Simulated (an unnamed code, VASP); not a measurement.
## One calculation of B, two programs

File INCAR:

```
SYSTEM = B
PREC = Accurate ; ENCUT = 500
EDIFF = 1E-6 ; ISMEAR = -1
SIGMA = 0.05 ; LREAL = .False.
LASPH = .True. ; NELM = 120
ALGO = Normal ; ISIF = 2
LWAVE = .False. ; LCHARG = .False.
GGA = PE ; NBANDS = 10
GGA_COMPAT = .False.
```

File KPOINTS:

```
Automatic mesh
0
Gamma
  18 18 18
  0 0 0
```

POSCAR

```
B
1.0
    0.0000000000      2.0255472738      2.0255472738
    2.0255472738      0.0000000000      2.0255472738
    2.0255472738      2.0255472738      0.0000000000
B
2
Direct
   -0.1250000000     -0.1250000000     -0.1250000000
    0.1250000000      0.1250000000      0.1250000000
```

Input for the unnamed code:

```yaml
crystal:
  lattice:
    - [0.0, 2.0255472738, 2.0255472738]
    - [2.0255472738, 0.0, 2.0255472738]
    - [2.0255472738, 2.0255472738, 0.0]
  atoms:
    - { symbol: B, position: [-0.125, -0.125, -0.125] }
    - { symbol: B, position: [0.125, 0.125, 0.125] }
kpoints:
  mp_grid: { grid: [18, 18, 18] }
scf:
  occupations: { method: fermi_dirac, width: 0.05 }
hamiltonian:
  xc: pbe
  pseudopotentials: { kind: all_electron, datasets: crystal }
output:
  forces: true
  stress: true
  eigenvalues: true
```

Change from the starting cell: volume scaled by 1, crystal datasets.

Alike in both runs: task single point; functional PBE; k mesh 18 × 18 × 18; occupations fermi-dirac, width 0.05 eV; no spin polarisation.

```csv
,VASP,unnamed code
version,VASP 6.6.1,unnamed code
potentials or method,"VASP PAW PBE potentials, release 64 (B), cutoff 500 eV","all-electron PAW with datasets made for the crystal, scalar-relativistic"
```

|  | VASP | unnamed code | unnamed code less VASP |
| --- | --- | --- | --- |
| pressure (GPa) | 0.0 | 0.0 | -0.05 |

The unnamed code ran all-electron here, and VASP with PAW potentials.

Cost of the runs:

- unnamed code: 4.1 s of wall time on 1 thread of an Intel Xeon Platinum 8488C (Sapphire Rapids), started by `dft run input.yaml --threads 1 --pin off --max-ram 2048MiB --backend cpu --events-out ev --progress --plain --runs-dir out`.

Each time is that of a single run on a host shared with other jobs, which can slow it. A time includes anything else that the run computed. The unnamed code was a development build. These times show the scale of the cost.
